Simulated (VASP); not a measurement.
Here is a VASP 6.6.1 calculation.

INCAR

```
SYSTEM = GaSb
ALGO     = Normal         ! electronic algorithm
DIPOL    = 0.5 0.5 0.500
EDIFF    = 1E-6           ! SCF threshold, eV
ENCUT    = 400            ! plane-wave cutoff, eV
GGA      = PE             ! functional
GGA_COMPAT= .FALSE.      
IDIPOL   = 3            
ISIF     = 2              ! what is computed and relaxed
ISMEAR   = 0              ! smearing method
IVDW     = 12             ! dispersion correction
LASPH    = .TRUE.         ! aspherical terms in the spheres
LCHARG   = .TRUE.         ! write CHGCAR
LDIPOL   = .TRUE.       
LELF     = .TRUE.         ! ELF
LREAL    = .FALSE.        ! projectors in reciprocal space
LVACPOTAV= .TRUE.       
LVHAR    = .TRUE.       
LWAVE    = .FALSE.        ! write WAVECAR
NBANDS   = 16             ! bands
NELM     = 120            ! most SCF steps
NELMDL   = -8           
PREC     = Accurate       ! precision mode
SIGMA    = 0.01           ! smearing width, eV
```

File KPOINTS:

```
k-points
0
G
  9 9 1
  0 0 0
```

The input POSCAR:

```
GaSb
1.0
    4.2740000000      0.0000000000      0.0000000000
   -2.1370000000      3.7013925758      0.0000000000
    0.0000000000      0.0000000000     28.0000000000
Ga Sb
1 1
Direct
    0.3333333333      0.6666666667      0.5107857143
    0.6666666667      0.3333333333      0.4892142857
```

Potentials or basis: VASP PAW PBE potentials, release 64 (Ga_d, Sb).

Run with:

```bash
$ cat potpaw_PBE.64/Ga_d/POTCAR potpaw_PBE.64/Sb/POTCAR > POTCAR
$ mpirun -np 1 vasp_std > vasp.out
```

Task: Estimate the band gap on the k mesh.

Result: 1.01 eV (least direct gap 1.11 eV).

Task: What does it give for the largest force?

Result: 0.364 eV/Å.

Task: Estimate the dispersion energy per atom.

Result: -0.147 eV.

Forces in eV/Å, atoms in the order of the input:
```
Ga   0.000  0.000  0.364
Sb   0.000  0.000 -0.364
```

Caveat: spin-orbit coupling is left out, which moves the levels of the heavy elements.

Cost: the PBE+D3(BJ) single point behind this (2 atoms in its input) took 3.2 min (wall time) on one MPI rank of Intel Xeon 8259CL. The host was shared with other jobs.
